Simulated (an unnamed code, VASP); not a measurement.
Al2GaP3: VASP beside the unnamed code

INCAR

```
SYSTEM = Al2GaP3
PREC = Accurate ; ENCUT = 600
EDIFF = 1E-6 ; ISMEAR = 0
SIGMA = 0.1 ; LREAL = .False.
LASPH = .True. ; NELM = 80
ALGO = Normal ; ISIF = 3
LWAVE = .False. ; LCHARG = .False.
GGA = PE ; IBRION = 2
NSW = 100 ; EDIFFG = -0.01
```

Contents of KPOINTS:

```
Automatic mesh
0
Gamma
  10 10 6
  0 0 0
```

POSCAR

```
Al2GaP3
1.0
    3.6035970512      0.0000000000      0.0000000000
    0.0000000000      3.6035970512      0.0000000000
    0.0000000000      0.0000000000      7.8889187396
Al Ga P
2 1 3
Direct
    0.0000000000      0.0000000000      0.9139085175
    0.5000000000      0.5000000000      0.6056697473
    0.5000000000      0.5000000000      0.2359406412
    0.0000000000      0.0000000000      0.5638202063
    0.0000000000      0.0000000000      0.2654077798
    0.5000000000      0.5000000000      0.9152531180
```

Input for the unnamed code:

```yaml
crystal:
  lattice:
    - [3.6035970512, 0.0, 0.0]
    - [0.0, 3.6035970512, 0.0]
    - [0.0, 0.0, 7.8889187396]
  atoms:
    - { symbol: Al, position: [0.0, 0.0, 0.9139085175] }
    - { symbol: Al, position: [0.5, 0.5, 0.6056697473] }
    - { symbol: Ga, position: [0.5, 0.5, 0.2359406412] }
    - { symbol: P, position: [0.0, 0.0, 0.5638202063] }
    - { symbol: P, position: [0.0, 0.0, 0.2654077798] }
    - { symbol: P, position: [0.5, 0.5, 0.915253118] }
basis:
  ecutwfc: 420
kpoints:
  mp_grid: { grid: [10, 10, 6] }
hamiltonian:
  xc: pbe
scf:
  occupations: { method: gaussian, width: 0.1 }
output:
  forces: true
  stress: true
  eigenvalues: true
  write_density: true
  write_potential: true
  elf: true
  volumetric_format: npy
relax:
  adjacent_minimum: "off"
  f_tol: 0.01
  max_steps: 80
  cell: { stress_tol: 0.05 }
```

Change from the starting cell: species swapped into the MnAl2Cr3 type (P4mm, No. 99).

Alike in both runs: task relaxation of cell and atoms; functional PBE; k mesh 10 × 10 × 6; occupations gaussian, width 0.1 eV; no spin polarisation.

```csv
,VASP,unnamed code
version,VASP 6.6.1,unnamed code
potentials or method,"VASP PAW PBE potentials, release 64 (Al, Ga_d, P)","scalar-relativistic, plane waves, PAW"
plane-wave cutoff (eV),600,420
valence electrons in the cell,34,34
```

|  | VASP | unnamed code | unnamed code less VASP |
| --- | --- | --- | --- |
| gap on the k mesh at the Fermi level, each at its own relaxed structure (eV) | none | none | - |
| relaxed volume (Å³/atom) | 17.05 | 17.06 | +0.009 |
| relaxed length of the cell vector where the two differ most in proportion (Å) | 7.898 | 7.900 | +0.0019 |

A gap of «none» marks a metal or a gap that the smearing closes.

Run times:

- unnamed code: 269 s of wall time on 1 thread of an Intel Xeon at 2.5 GHz (Skylake/Cascade Lake), started by `dft run input.yaml --threads 1 --pin off --max-ram 2560MiB --backend cpu --events-out ev --progress --plain --runs-dir out`.

Each run was timed once on a shared host, so it is rough. The unnamed code's time covers its whole relaxation, of 6 steps. The unnamed code was a development build. These times show the scale of the cost.
